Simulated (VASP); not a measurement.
# WSe2 (R3m) in VASP: notebook

Runs on WSe2. Level: PBEsol. Tasks: single point.

Program: VASP 6.6.1. These are calculated values, not measurements. Logs are shortened: lines on timing, memory, paths and dates and some standing lists are left out, and cuts for length are marked.

## (1) The cell of the first run

It takes space group R3m (No. 160, trigonal). Conventional cell: a = 3.271 Å, b = 3.271 Å, c = 39.662 Å, α = 90.00°, β = 90.00°, γ = 120.00°. W (site symmetry 3m) has 6 Se at 2.52 Å and 6 W at 3.27 Å within 3.3 Å. Within 3.3 Å of W (site symmetry 3m) lie 6 Se at 2.52 Å and 6 W at 3.27 Å. Se (site symmetry 3m) has 3 W at 2.52 Å and 6 Se at 3.27 Å within 3.3 Å. Within 3.4 Å of Se (site symmetry 3m) lie 3 W at 2.52 Å and 7 Se at 3.27 to 3.35 Å. Within 3.3 Å of Se (site symmetry 3m) lie 3 W at 2.52 Å and 6 Se at 3.27 Å. Se (site symmetry 3m) has 3 W at 2.52 Å and 7 Se at 3.27 to 3.35 Å within 3.4 Å.

## (2) Single point, PBEsol (the part above a cut slid along it)

The input, INCAR:

```
SYSTEM = WSe2
PREC = Accurate
ENCUT = 520
EDIFF = 1E-7
ISMEAR = 0
SIGMA = 0.05
LREAL = .FALSE.
LASPH = .TRUE.
NELM = 80
ALGO = Normal
ISIF = 2
LWAVE = .FALSE.
LCHARG = .FALSE.
GGA = PS
NBANDS = 35
```

The input, KPOINTS:

```
regular mesh
0
G
  9 9 2
  0 0 0
```

The input, POSCAR:

```
WSe2
1.0
   -3.2711504052      0.0000000000      0.0000000000
   -1.6355752026     -2.8328993505      0.0000000000
   -1.6354116451     -0.9442053535     13.2206689562
W Se
2 4
Direct
    0.1455854433      0.1455854433      0.5633000000
    0.6455687767      0.6455687767      0.0633000000
    0.0211358292      0.0211358292      0.9366861811
    0.5211191625      0.5211191625      0.4366861811
    0.2700350575      0.2700350575      0.1899138189
    0.4367183908      0.4367183908      0.6899138189
```

Potentials or basis: VASP PAW PBE potentials, release 64 (W_sv, Se).

Run with:

```
$ cat potpaw_PBE.64/W_sv/POTCAR potpaw_PBE.64/Se/POTCAR > POTCAR
$ mpirun -np 1 vasp_std > vasp.out
```

OUTCAR:

```text
SYSTEM = WSe2
   PREC = Accurate
   ENCUT = 520
   EDIFF = 1E-7
   ISMEAR = 0
   LREAL = .FALSE.
   LASPH = .TRUE.
   NELM = 80
   ISIF = 2
   GGA = PS

 ion  position               nearest neighbor table
   1  0.146  0.146  0.563-   4 2.52   4 2.52   6 2.52   6 2.52   6 2.52   4 2.52
   2  0.646  0.646  0.063-   3 2.52   3 2.52   5 2.52   5 2.52   5 2.52   3 2.52
   3  0.021  0.021  0.937-   2 2.52   2 2.52   2 2.52
   4  0.521  0.521  0.437-   1 2.52   1 2.52   1 2.52
   5  0.270  0.270  0.190-   2 2.52   2 2.52   2 2.52
   6  0.437  0.437  0.690-   1 2.52   1 2.52   1 2.52

  LATTYP: Found a trigonal (rhomboedric) cell.
 ALAT       =    13.3548561448
 COS(alpha) =     0.9700020692

  Lattice vectors:

 A1 = (  -1.6354116451,  -0.9442053535,  13.2206689562)
 A2 = (   1.6357387601,  -0.9442053535,  13.2206689562)
 A3 = (   0.0001635575,   1.8886939970,  13.2206689562)

Analysis of symmetry for initial positions (statically):
=====================================================================
 Subroutine PRICEL returns:
 Original cell was already a primitive cell.

 Routine SETGRP: Setting up the symmetry group for a
 trigonal (rhombohedral) supercell.

 Subroutine GETGRP returns: Found  2 space group operations
 (whereof  2 operations were pure point group operations)
 out of a pool of 12 trial point group operations.

The static configuration has the point symmetry C_1h.

Analysis of symmetry for dynamics (positions and initial velocities):
=====================================================================
 Subroutine PRICEL returns:
 Original cell was already a primitive cell.

 Routine SETGRP: Setting up the symmetry group for a
 trigonal (rhombohedral) supercell.

 Subroutine GETGRP returns: Found  2 space group operations
 (whereof  2 operations were pure point group operations)
 out of a pool of 12 trial point group operations.

The dynamic configuration has the point symmetry C_1h.

 Subroutine INISYM returns: Found  2 space group operations
 (whereof  2 operations are pure point group operations),
 and found     1 'primitive' translations

----------------------------------------------------------------------------------------

                                     Primitive cell

  volume of cell :     122.5138

  direct lattice vectors                    reciprocal lattice vectors
    -3.271150405  0.000000000  0.000000000    -0.305702849  0.176497622 -0.025210525
    -1.635575203 -2.832899350  0.000000000     0.000000000 -0.352995245 -0.025210525
    -1.635411645 -0.944205354 13.220668956     0.000000000  0.000000000  0.075639138

  length of vectors
     3.271150405  3.271150405 13.354856145     0.353894354  0.353894354  0.075639138

  position of ions in fractional coordinates (direct lattice)
     0.145585443  0.145585443  0.563300000
     0.645568777  0.645568777  0.063300000
     0.021135829  0.021135829  0.936686181
     0.521119162  0.521119162  0.436686181
     0.270035058  0.270035058  0.189913819
     0.436718391  0.436718391  0.689913819

  ion indices of the primitive-cell ions
   primitive index   ion index
                 1           1
                 2           2
                 3           3
                 4           4
                 5           5
                 6           6

----------------------------------------------------------------------------------------

 KPOINTS: regular mesh

Automatic generation of k-mesh.
 Grid dimensions read from file:
 generate k-points for:    9    9    2

 Generating k-lattice:

  Cartesian coordinates                     Fractional coordinates (reciprocal lattice)
    -0.033966983  0.019610847 -0.002801169     0.111111111 -0.000000000 -0.000000000
     0.000000000 -0.039221694 -0.002801169     0.000000000  0.111111111  0.000000000
     0.000000000  0.000000000  0.037819569     0.000000000  0.000000000  0.500000000

  Length of vectors
     0.039321595  0.039321595  0.037819569

  Shift w.r.t. Gamma in fractional coordinates (k-lattice)
     0.000000000  0.000000000  0.000000000

 -----------------------------------------------------------------------------
|                                                                             |
|           W    W    AA    RRRRR   N    N  II  N    N   GGGG   !!!           |
|           W    W   A  A   R    R  NN   N  II  NN   N  G    G  !!!           |
|           W    W  A    A  R    R  N N  N  II  N N  N  G       !!!           |
|           W WW W  AAAAAA  RRRRR   N  N N  II  N  N N  G  GGG   !            |
|           WW  WW  A    A  R   R   N   NN  II  N   NN  G    G                |
|           W    W  A    A  R    R  N    N  II  N    N   GGGG   !!!           |
|                                                                             |
|     Your reciprocal lattice and k-lattice belong to different lattice       |
|     classes:                                                                |
|                                                                             |
|        The reciprocal lattice is rhombohedral (trigonal),                   |
|        whereas your k-lattice is base-centered monoclinic.                  |
|                                                                             |
|     Results are often still useful ...                                      |
|                                                                             |
 -----------------------------------------------------------------------------

 WARNING: IBZKPT: internal override: KBLOWUP is changed to .FALSE.
      ... skipping the blow-up phase ...

 Subroutine IBZKPT returns following result:
 ===========================================

 Found     50 irreducible k-points:

 Following reciprocal coordinates:
            Coordinates               Weight
  0.000000  0.000000  0.000000      1.000000
  0.111111 -0.000000  0.000000      4.000000
  0.222222 -0.000000  0.000000      4.000000
  0.333333 -0.000000 -0.000000      4.000000
  0.444444 -0.000000  0.000000      4.000000
  0.111111  0.111111  0.000000      2.000000
[... 16 lines left out ...]
 -0.333333  0.333333  0.000000      2.000000
  0.444444  0.444444  0.000000      2.000000
 [... further k-points ...]
   k-points           NKPTS =     50   k-points in BZ     NKDIM =     50   number of bands    NBANDS=     35
   number of dos      NEDOS =    301   number of ions     NIONS =      6
   total plane-waves  NPLWV =  57600
   dimension x,y,z NGX =    24 NGY =   24 NGZ =  100
   dimension x,y,z NGXF=    48 NGYF=   48 NGZF=  200
   ions per type =               2   4
   NGX,Y,Z   is equivalent  to a cutoff of  12.20, 12.20, 12.45 a.u.
   NGXF,Y,Z  is equivalent  to a cutoff of  24.39, 24.39, 24.90 a.u.
 SYSTEM =  WSe2
   PREC   = accura    normal or accurate (medium, high low for compatibility)
   ISTART =      0    job   : 0-new  1-cont  2-samecut
   ICHARG =      2    charge: 1-file 2-atom 10-const
   ISPIN  =      1    spin polarized calculation?
   LNONCOLLINEAR =      F non collinear calculations
   LSORBIT =      F    spin-orbit coupling
   LASPH  =      T    aspherical Exc in radial PAW
   ENCUT  =  520.0 eV  38.22 Ry    6.18 a.u.   6.08  6.08 24.83*2*pi/ulx,y,z
   NELM   =     80;   NELMIN=  2; NELMDL= -5     # of ELM steps
   EDIFF  = 0.1E-06   stopping-criterion for ELM
   LREAL  =      F    real-space projection
   EDIFFG = 0.1E-05   stopping-criterion for IOM
   NSW    =      0    number of steps for IOM
   IBRION =     -1    ionic relax: 0-MD 1-quasi-New 2-CG
   NFREE  =      0    steps in history (QN), initial steepest desc. (CG)
   ISIF   =      2    stress and relaxation
   ISYM   =      2    0-nonsym 1-usesym 2-fastsym
   POTIM  = 0.5000    time-step for ionic-motion
   TEBEG  =    0.0;   TEEND  =   0.0 temperature during run
   PSTRESS=    0.0 pullay stress
   NELECT =      52.0000    total number of electrons
   NUPDOWN=      -1.0000    fix difference up-down
   EMIN   =  10.00;   EMAX   =-10.00  energy-range for DOS
   EFERMI =   0.00;   METHOD = LEGACY
   ISMEAR =     0;   SIGMA  =   0.05  broadening in eV -4-tet -1-fermi 0-gaus
   EFERMI_NEDOS =   21; number of points for ismear=-14 and -15
   IALGO  =     38    algorithm
   IMIX   =      4    mixing-type and parameters
     AMIX     =   0.40;   BMIX     =  1.00
     AMIX_MAG =   1.60;   BMIX_MAG =  1.00
  volume/ion in A,a.u.               =      20.42       137.79
  Fermi-wavevector in a.u.,A,eV,Ry     =   1.230309  2.324947 20.594602  1.513661
  Thomas-Fermi vector in A             =   2.365163
   LORBIT       =      0    0 simple, 1 ext, 2 COOP (PROOUT), +10 PAW based schemes
   GGA     = PS    functional components
   LHFCALC =     F    Hartree Fock is set to
   AEXX    =    0.0000 exact exchange contribution
   IVDW    =     0    specifies the selected vdW correction
   LEPSILON=     F    determine dielectric tensor
   LRPA    =     F    only Hartree local field effects (RPA)
 non-spin polarized calculation
 Gauss-broadening in eV      SIGMA  =   0.05
  energy-cutoff  :      520.00
  volume of cell :      122.51
 maximum number of plane-waves:      3334
   NGX = 13   NGY = 13   NGZ = 49

 number of electron      52.0000003 magnetization

 Free energy of the ion-electron system (eV)
  ---------------------------------------------------
  ext. energy  EPLUGINS =         0.00000000
  ---------------------------------------------------
  free energy    TOTEN  =       -45.77764602 eV

  energy without entropy =      -45.77625435  energy(sigma->0) =      -45.77695018

 E-fermi :   6.4691     XC(G=0): -10.8379

 val. band max:        6.4329303206   @ k =  -0.2222   0.2222   0.5000
 cond. band min:       6.4808234927   @ k =   0.4444   0.2222   0.5000
 fundamental gap:      0.0478931721
 Fermi energy:         6.4690683144

 k-point     1 :       0.0000    0.0000    0.0000
  band No.  band energies     occupation
      1     -68.2348      2.00000
      2     -68.1798      2.00000
      3     -32.4473      2.00000
      4     -32.4215      2.00000
      5     -32.4074      2.00000
      6     -32.4073      2.00000
[... 27 lines left out ...]
     34      10.1501      0.00000
     35      10.7102      0.00000

 k-point     2 :       0.1111   -0.0000    0.0000
  band No.  band energies     occupation
      1     -68.2334      2.00000
      2     -68.1785      2.00000
      3     -32.4416      2.00000
      4     -32.4373      2.00000
      5     -32.4158      2.00000
      6     -32.4142      2.00000
[... 27 lines left out ...]
     34      10.0294      0.00000
     35      11.6391      0.00000

 k-point     3 :       0.2222   -0.0000    0.0000
  band No.  band energies     occupation
      1     -68.2301      2.00000
      2     -68.1751      2.00000
      3     -32.5122      2.00000
      4     -32.4319      2.00000
      5     -32.4272      2.00000
      6     -32.4010      2.00000
[... 27 lines left out ...]
     34      10.0184      0.00000
     35      12.4166      0.00000

 k-point     4 :       0.3333   -0.0000   -0.0000
  band No.  band energies     occupation
      1     -68.2262      2.00000
      2     -68.1713      2.00000
      3     -32.5961      2.00000
      4     -32.4827      2.00000
      5     -32.4519      2.00000
      6     -32.4108      2.00000
[... 27 lines left out ...]
     34      10.1865      0.00000
     35      11.2877      0.00000

 k-point     5 :       0.4444   -0.0000    0.0000
  band No.  band energies     occupation
      1     -68.2237      2.00000
      2     -68.1688      2.00000
      3     -32.6502      2.00000
      4     -32.5365      2.00000
      5     -32.4649      2.00000
      6     -32.4000      2.00000
[... 638 lines left out ...]
 k-point    22 :      -0.4444    0.3333    0.0000
  band No.  band energies     occupation
      1     -68.2226      2.00000
      2     -68.1678      2.00000
      3     -32.6190      2.00000
      4     -32.5268      2.00000
      5     -32.5068      2.00000
      6     -32.4124      2.00000
[... 27 lines left out ...]
     34      10.7135      0.00000
     35      11.4621      0.00000

 k-point    23 :      -0.3333    0.3333    0.0000
  band No.  band energies     occupation
      1     -68.2219      2.00000
      2     -68.1671      2.00000
      3     -32.5821      2.00000
      4     -32.5819      2.00000
      5     -32.4816      2.00000
      6     -32.4557      2.00000
[... 27 lines left out ...]
     34      10.7908      0.00000
     35      11.4625      0.00000

 k-point    24 :       0.4444    0.4444    0.0000
  band No.  band energies     occupation
      1     -68.2237      2.00000
      2     -68.1689      2.00000
      3     -32.6501      2.00000
      4     -32.5363      2.00000
      5     -32.4650      2.00000
      6     -32.4000      2.00000
[... 27 lines left out ...]
     34      10.3951      0.00000
     35      10.4669      0.00000

 [... further k-points ...]

------------------------ aborting loop because EDIFF is reached ----------------------------------------

  FORCE on cell =-STRESS in cart. coord.  units (eV):
  Direction    XX          YY          ZZ          XY          YZ          ZX
  --------------------------------------------------------------------------------------
  -------------------------------------------------------------------------------------
  Total        0.4714147      0.4672009      1.7829013      0.0036492     -0.0074483     -0.0129009
  in kB        6.1649360      6.1098306     23.3159325      0.0477227     -0.0974056     -0.1687121
  external PRESSURE =      11.8635664 kB  Pullay stress =       0.0000000 kB

 VOLUME and BASIS-vectors are now :
 -----------------------------------------------------------------------------
  energy-cutoff  :      520.00
  volume of cell :      122.51
      direct lattice vectors                 reciprocal lattice vectors
    -3.271150405  0.000000000  0.000000000    -0.305702849  0.176497622 -0.025210525
    -1.635575203 -2.832899350  0.000000000     0.000000000 -0.352995245 -0.025210525
    -1.635411645 -0.944205354 13.220668956     0.000000000  0.000000000  0.075639138

 POSITION                                       TOTAL-FORCE (eV/Angst)
 -----------------------------------------------------------------------------------
     -1.63558     -0.94430      7.44720        -0.000133     -0.000077      0.005166
     -3.27115     -1.88860      0.83687        -0.000741     -0.000428     -0.016494
     -1.63558     -0.94430     12.38362         0.004485      0.002590     -0.505516
     -3.27115     -1.88860      5.77328         0.000113      0.000065     -0.090432
     -1.63558     -0.94430      2.51079        -0.003665     -0.002116      0.528075
     -3.27115     -1.88860      9.12112        -0.000059     -0.000034      0.079201
 -----------------------------------------------------------------------------------
    total drift:                               -0.000057     -0.000033     -0.000247

  FREE ENERGIE OF THE ION-ELECTRON SYSTEM (eV)
  ---------------------------------------------------
  free  energy   TOTEN  =       -45.7776460178 eV

  energy  without entropy=      -45.7762543467  energy(sigma->0) =      -45.77695018
```

Run time: 2.3 min. Hardware: 1 thread of AMD EPYC 9R45 (Zen 5), shared host; peak memory 0.31 GiB.

What came out:

| Item | Value |
| --- | --- |
| Free energy | -45.7776 eV |
| Pressure | 1.2 GPa |
| Largest force | 0.528 eV/Å |
| Band gap on the k mesh | zero (bands 26 and 27 overlap by 0.52 eV) |

Forces on the atoms (eV/Å):
```
W    0.000  0.000  0.005
W   -0.001  0.000 -0.016
Se   0.004  0.003 -0.506
Se   0.000  0.000 -0.090
Se  -0.004 -0.002  0.528
Se   0.000  0.000  0.079
```

Levels at points of the mesh, in eV from the Fermi level:
```tsv
k point	band 23	band 24	band 25	band 26	band 27	band 28	band 29	band 30
(0.00, 0.00, 0.00)	-1.60	-0.71	-0.71	-0.49	0.23	0.23	2.33	2.33
(0.00, 0.00, 0.50)	-0.77	-0.75	-0.71	-0.71	0.24	0.24	2.34	2.34
```

Caveat: the cell differs from its parent crystal (the part above a cut slid along it); the PAW data sets were made with another functional, which shifts forces and pressure a little; spin-orbit coupling is left out, which moves the levels of the heavy elements; this functional lacks dispersion, which binds layers or chains, so the pressure and a relaxed spacing across them are unreliable.

## (3) Single point, PBEsol (the part above a cut slid along it)

The input, INCAR:

```
SYSTEM = WSe2
  ALGO = Normal
  EDIFF = 1E-6
  ENCUT = 520
  GGA = PS
  ISIF = 2
  ISMEAR = 0
  LASPH = .TRUE.
  LCHARG = .FALSE.
  LREAL = .FALSE.
  LWAVE = .FALSE.
  NBANDS = 35
  NELM = 100
  PREC = Accurate
  SIGMA = 0.05
```

The input, KPOINTS:

```
k-points
0
G
  9 9 2
  0 0 0
```

The input, POSCAR:

```
WSe2
1.0
   -3.2711504052      0.0000000000      0.0000000000
   -1.6355752026     -2.8328993505      0.0000000000
   -3.2713139627     -1.8886939970     13.2206689562
W Se
2 4
Direct
   -0.0422187767     -0.0422187767      0.5633000000
    0.6244645567      0.6244645567      0.0633000000
   -0.2911553436     -0.2911553436      0.9366861811
    0.3755279897      0.3755279897      0.4366861811
    0.2067177903      0.2067177903      0.1899138189
    0.2067011236      0.2067011236      0.6899138189
```

Potentials or basis: VASP PAW PBE potentials, release 64 (W_sv, Se).

Run with:

```
$ cat potpaw_PBE.64/W_sv/POTCAR potpaw_PBE.64/Se/POTCAR > POTCAR
$ mpirun -np 1 vasp_std > vasp.out
```

Run time: 2.1 min. Hardware: 1 thread of AMD EPYC 9R45 (Zen 5), shared host; peak memory 0.32 GiB.

Results (log left out):

* Free energy: -33.8693 eV
* Pressure: 40.3 GPa
* Largest force: 51.884 eV/Å
* Band gap on the k mesh: 0.65 eV (least direct gap 0.92 eV)

Forces on the atoms (eV/Å):
```
W     0.000   0.000  -0.013
W    -0.005  -0.003  50.786
Se    0.005   0.003 -51.884
Se    0.000   0.000  -0.093
Se    0.000   0.000   1.113
Se    0.000   0.000   0.092
```

Stress tensor (GPa, compression positive):
```
  2.30   0.00  -0.01
  0.00   2.30  -0.01
 -0.01  -0.01 116.27
```

Levels at points of the mesh, in eV from the valence-band top:
```csv
k point,band 23,band 24,band 25,band 26,band 27,band 28,band 29,band 30
"(0.00, 0.00, 0.00)",-1.43,-1.43,-0.57,-0.31,1.93,1.93,2.80,2.80
"(0.00, 0.00, 0.50)",-1.45,-1.43,-1.43,0.00,1.92,1.92,2.79,2.79
```

Caveat: the cell differs from its parent crystal (the part above a cut slid along it); atoms lie so close that the PAW spheres overlap strongly, which falsifies energies and pressures; the stress differs along the axes, from 2 to 116 GPa; the PAW data sets were made with another functional, which shifts forces and pressure a little; spin-orbit coupling is left out, which moves the levels of the heavy elements; this functional lacks dispersion, which binds layers or chains, so the pressure and a relaxed spacing across them are unreliable. A k mesh can miss the band edges.

The gap in the log of VASP goes by the Fermi energy; the results here count the filled bands.